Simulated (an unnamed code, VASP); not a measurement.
**One calculation of Si, two programs**

Contents of INCAR:

```
SYSTEM = Si
ALGO = Normal
EDIFF = 1E-6
EDIFFG = -0.04
ENCUT = 600
GGA = PE
IBRION = 2
ISIF = 3
ISMEAR = 0
LASPH = .True.
LCHARG = .False.
LREAL = .False.
LWAVE = .False.
NELM = 60
NSW = 90
PREC = Accurate
SIGMA = 0.1
```

KPOINTS

```
k-points
0
Gamma
  6 6 6
  0 0 0
```

Contents of POSCAR:

```
Si
1.0
    5.0966692865      0.0000000000      0.0000000000
   -2.5483346433      4.4138450768      0.0000000000
    0.0000000000      0.0000000000      3.1244798670
Si
3
Direct
    0.0000000000      0.0000000000      0.0000000000
    0.3333333333      0.6666666667      0.5000000000
    0.6666666667      0.3333333333      0.5000000000
```

Input for the unnamed code:

```yaml
crystal:
  lattice:
    - [5.0966692865, 0.0, 0.0]
    - [-2.5483346433, 4.4138450768, 0.0]
    - [0.0, 0.0, 3.124479867]
  atoms:
    - { symbol: Si, position: [0.0, 0.0, 0.0] }
    - { symbol: Si, position: [0.3333333333, 0.6666666667, 0.5] }
    - { symbol: Si, position: [0.6666666667, 0.3333333333, 0.5] }
basis:
  ecutwfc: 420
kpoints:
  mp_grid: { grid: [6, 6, 6] }
hamiltonian:
  xc: pbe
scf:
  occupations: { method: gaussian, width: 0.1 }
  lower_state_search: "off"
output:
  forces: true
  stress: true
  eigenvalues: true
relax:
  adjacent_minimum: "off"
  f_tol: 0.04
  max_steps: 70
  cell: { stress_tol: 0.4 }
```

Alike in both runs: task relaxation of cell and atoms; functional PBE; k mesh 6 × 6 × 6; occupations gaussian, width 0.1 eV; no spin polarisation.

|  | VASP | unnamed code |
| --- | --- | --- |
| version | VASP 6.6.1 | unnamed code |
| potentials or method | VASP PAW PBE potentials, release 64 (Si), cutoff 600 eV | scalar-relativistic, plane waves, PAW |
| valence electrons in the cell | 12 | 12 |

```csv
,VASP,unnamed code,unnamed code less VASP
"gap on the k mesh at the Fermi level, each at its own relaxed structure (eV)",none,none,-
relaxed volume (Å³/atom),14.72,14.71,-0.008
relaxed length of the cell vector where the two differ most in proportion (Å),2.517,2.515,-0.0020
```

A gap of «none» marks a metal or a gap that the smearing closes.

Noted on VASP's run: the volume moved by over 15 %.
